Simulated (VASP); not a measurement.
A run of VASP 6.6.1 is set up as follows.

The input INCAR:

```
PREC = Accurate
ENCUT = 520
EDIFF = 1E-6
ISMEAR = 0
SIGMA = 0.15
LREAL = F
LASPH = T
NELM = 100
ALGO = Fast
ISIF = 2
LWAVE = F
LCHARG = F
GGA = PS
NBANDS = 21
```

File KPOINTS:

```
regular mesh
0
Gamma
  24 24 12
```

Contents of POSCAR:

```
Ru
1.0
    2.7057993342      0.0000000000      0.0000000000
   -1.3528996671      2.3432909610      0.0000000000
    0.0000000000      0.0000000000      4.6030425000
Ru
2
Direct
    0.3333333333      0.6666666667      0.2500000000
    0.6666666667      0.3333333333      0.7500000000
```

Potentials or basis: VASP PAW PBE potentials, release 64 (Ru_pv).

Launch:

```bash
$ cat potpaw_PBE.64/Ru_pv/POTCAR > POTCAR
$ mpirun -np 1 vasp_std > vasp.out
```

Task: What does it give for the pressure?

Result: -24.5 GPa.

Task: Estimate the band gap on the k mesh.

Result: Zero (bands 14 and 15 overlap by 2.64 eV).

Stress tensor (GPa, compression positive):
```
-15.18   0.00   0.00
  0.00 -15.18   0.00
  0.00   0.00 -43.16
```

Caveat: the cell differs from its parent crystal (strain +0.0750 x Voigt [0, 0, 1, 0, 0, 0]); the stress differs along the axes, from -43 to -15 GPa; the PAW data sets were made with another functional, which shifts forces and pressure a little.

The PBEsol single point behind this (2 atoms in its input) needed 79 s of wall time on one MPI rank of Intel Xeon 6975P-C (Granite Rapids). The host was shared, so the time is rough.
